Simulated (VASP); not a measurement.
Ta:

```xyz
2
Lattice="1.7137 -2.3861 0.0000 1.7137 2.3861 0.0000 0.0000 0.0000 4.7930" Properties=species:S:1:pos:R:3 pbc="T T T"
Ta    0.8569    1.1930    1.2679
Ta    0.8569   -1.1930    3.5251
```

This cell differs from its parent crystal: atoms taken out.

- Program: VASP 6.6.1
- Task: relaxation of cell and atoms
- Functional: PBE
- Potentials or basis: VASP PAW PBE potentials, release 64 (Ta_pv)
- Cutoff: 600 eV
- k mesh: 6 × 6 × 4
- Occupations: gaussian, width 0.1 eV
- Spin: no spin polarisation

At the start: pressure -9.9 GPa; volume 19.60 Å³/atom.

**Question.** How do energy, volume and symmetry change on relaxing?

**Answer.** Over 10 steps the energy falls by 62.4 meV/atom and the volume is 18.37 Å³/atom (-6.3 %); space group Cmme (No. 67, to 0.1 Å) before, Im-3m (No. 229, to 0.1 Å).

The path:
| step | energy change (eV) | largest force (eV/Å) | pressure (GPa) | volume (Å³) |
| --- | --- | --- | --- | --- |
| 1 | 0.0000 | 0.5255 | -9.87 | 39.20 |
| 2 | 0.2243 | 1.0531 | 27.60 | 32.74 |
| 3 | -0.0815 | 0.7677 | 0.46 | 36.90 |
| 4 | -0.0817 | 0.7774 | 1.03 | 36.79 |
| 5 | -0.1184 | 0.2461 | 1.32 | 36.54 |
| 6 | -0.1211 | 0.1223 | 1.51 | 36.47 |
| 7 | -0.1214 | 0.0901 | 1.61 | 36.44 |
| 8 | -0.1188 | 0.0184 | -3.06 | 37.34 |
| 9 | -0.1239 | 0.0554 | -0.37 | 36.81 |
| 10 | -0.1247 | 0.0303 | -0.03 | 36.74 |

Final structure:
```xyz
2
Lattice="1.6791 -2.3475 0.0000 1.6791 2.3475 0.0000 0.0000 0.0000 4.6602" Properties=species:S:1:pos:R:3 pbc="T T T"
Ta    0.8396    1.1737    1.1688
Ta    2.5187    1.1737    3.4914
```

Caveat: the k points lie up to 0.38 Å⁻¹ apart in the final cell, too coarse for converged energies and pressures of a metal; the cell differs from its parent crystal (atoms taken out).

The PBE cell relaxation behind this (2 atoms in its input) took 1.8 min (wall time) on one MPI rank of Intel Xeon 6975P-C (Granite Rapids). Launch command: `mpirun -np 1 vasp_std > vasp.out`. The host was shared, so the time is rough.
